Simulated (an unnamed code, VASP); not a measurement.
**One calculation of Y, two programs**

Contents of INCAR:

```
PREC = Accurate
ENCUT = 600
EDIFF = 1E-6
ISMEAR = -1
SIGMA = 0.1
LREAL = False
LASPH = True
NELM = 60
ALGO = Normal
ISIF = 3
LWAVE = False
LCHARG = False
GGA = B5
ALDAX = 1.0
AGGAX = 1.0
AGGAC = 1.0
ALDAC = 0.0
IBRION = 2
NSW = 80
EDIFFG = -0.01
```

Contents of KPOINTS:

```
Automatic mesh
0
Gamma
  8 8 8
```

Contents of POSCAR:

```
Y
1.0
    0.0000000000      3.5454148505      3.5454148505
    3.5454148505      0.0000000000      3.5454148505
    3.5454148505      3.5454148505      0.0000000000
Y
2
Direct
    0.1250000000      0.1250000000      0.1250000000
    0.8750000000      0.8750000000      0.8750000000
```

Input for the unnamed code:

```yaml
crystal:
  lattice:
    - [0.0, 3.5454148505, 3.5454148505]
    - [3.5454148505, 0.0, 3.5454148505]
    - [3.5454148505, 3.5454148505, 0.0]
  atoms:
    - { symbol: "Y", position: [0.125, 0.125, 0.125] }
    - { symbol: "Y", position: [0.875, 0.875, 0.875] }
hamiltonian:
  xc: blyp
  pseudopotentials:
    kind: paw
    paw:
      "Y": "pseudopotentials/Y.paw"
basis:
  ecutwfc: 420
  fft_grid_basis: typed
kpoints:
  mp_grid: { grid: [8, 8, 8], shift: [0, 0, 0] }
magnetization:
  spin_polarized: false
scf:
  occupations: { method: fermi_dirac, width: 0.1 }
relax:
  max_steps: 60
  f_tol: 0.01
  cell: {}
output:
  write_density: true
  write_potential: true
  elf: true
  volumetric_format: npy
```

Alike in both runs: task relaxation of cell and atoms; functional BLYP; k mesh 8 × 8 × 8; occupations fermi-dirac, width 0.1 eV; no spin polarisation.

```csv
,VASP,unnamed code
version,VASP 6.6.1,unnamed code
potentials or method,"VASP PAW PBE potentials, release 64 (Y_sv)","plane waves (420 eV) with PAW, scalar-relativistic"
plane-wave cutoff (eV),600,420
valence electrons in the cell,22,22
```

The unnamed code gave:

- relaxed volume (Å³/atom): 56.63
- relaxed length of the cell vector where the two differ most in proportion (Å): 5.431

Which values does VASP return?

Relaxed volume (Å³/atom): 56.10; relaxed length of the cell vector where the two differ most in proportion (Å): 5.414.

VASP's potentials were made for PBE, not for BLYP.

Noted on VASP's run: the volume moved by over 15 %.

Run times:

- unnamed code: 6.7 s of wall time on 2 threads of an Arm Neoverse V2.

Each run was timed once on a host shared with other jobs, which can slow it. The unnamed code's time covers its whole relaxation, of 5 steps. The unnamed code was a development build. These times show the scale of the cost.
